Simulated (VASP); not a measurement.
A run of VASP 6.6.1 is set up as follows.

Contents of INCAR:

```
ALGO = Normal
DIPOL = 0.5 0.5 0.337
EDIFF = 1E-6
ENCUT = 520
IDIPOL = 3
ISIF = 2
ISMEAR = 0
LASPH = T
LCHARG = F
LDIPOL = T
LREAL = Auto
LWAVE = F
NBANDS = 64
NELM = 60
PREC = Accurate
SIGMA = 0.05
```

KPOINTS

```
k-points
0
Gamma
  4 4 1
```

The input POSCAR:

```
Si3H2C2
1.0
    6.1223116280      0.0000000000      0.0000000000
    0.0000000000      6.1223116280      0.0000000000
    0.0000000000      0.0000000000     18.0336064671
Si C H
12 8 8
Direct
    0.2500000000      0.2500000000      0.2691906584
    0.2500000000      0.7500000000      0.2691906584
    0.7500000000      0.2500000000      0.2691906584
    0.7500000000      0.7500000000      0.2691906584
    0.5019924813      0.5126101618      0.3907101205
    0.5019924813     -0.0126101618      0.3907101205
   -0.0019925375      0.5126100156      0.3907101088
   -0.0019925375     -0.0126100156      0.3907101088
    0.7500003218      0.7500000000      0.5125570982
    0.7500014224      0.2500000000      0.5139195306
    0.2499998007      0.7500000000      0.5453273249
    0.2500003424      0.2500000000      0.4776758541
    0.7500000000      0.5000000000      0.3292053881
    0.7500000000      0.0000000000      0.3292053881
    0.2500000000      0.5000000000      0.3292053881
    0.2500000000      0.0000000000      0.3292053881
    0.0043019834      0.7500000000      0.4536233028
   -0.0183888638      0.2500000000      0.4408777970
    0.4956977111      0.7500000000      0.4536235590
    0.5183899001      0.2500000000      0.4408782671
    0.1018236707      0.2500000000      0.2043633518
    0.3981348503      0.2500000000      0.2043580857
    0.3981348503      0.7500000000      0.2043580857
    0.1018236707      0.7500000000      0.2043633518
    0.6018651497      0.2500000000      0.2043580857
    0.8981763293      0.2500000000      0.2043633518
    0.8981763293      0.7500000000      0.2043633518
    0.6018651497      0.7500000000      0.2043580857
```

Potentials or basis: VASP PAW LDA potentials, release 64 (Si, C, H).

Command:

```sh
$ cat potpaw_LDA.64/Si/POTCAR potpaw_LDA.64/C/POTCAR potpaw_LDA.64/H/POTCAR > POTCAR
$ mpirun -np 1 vasp_std > vasp.out
```

(1) Predict the largest force.

(2) Estimate the band gap on the k mesh.

## Answers

(1) 3.942 eV/Å.

(2) zero (bands 44 and 45 overlap by 1.07 eV).

Time and hardware: the LDA single point behind this (28 atoms in its input) took 23 min of wall time on one MPI rank of Intel Xeon 6975P-C (Granite Rapids). The host was shared, so the time is rough.
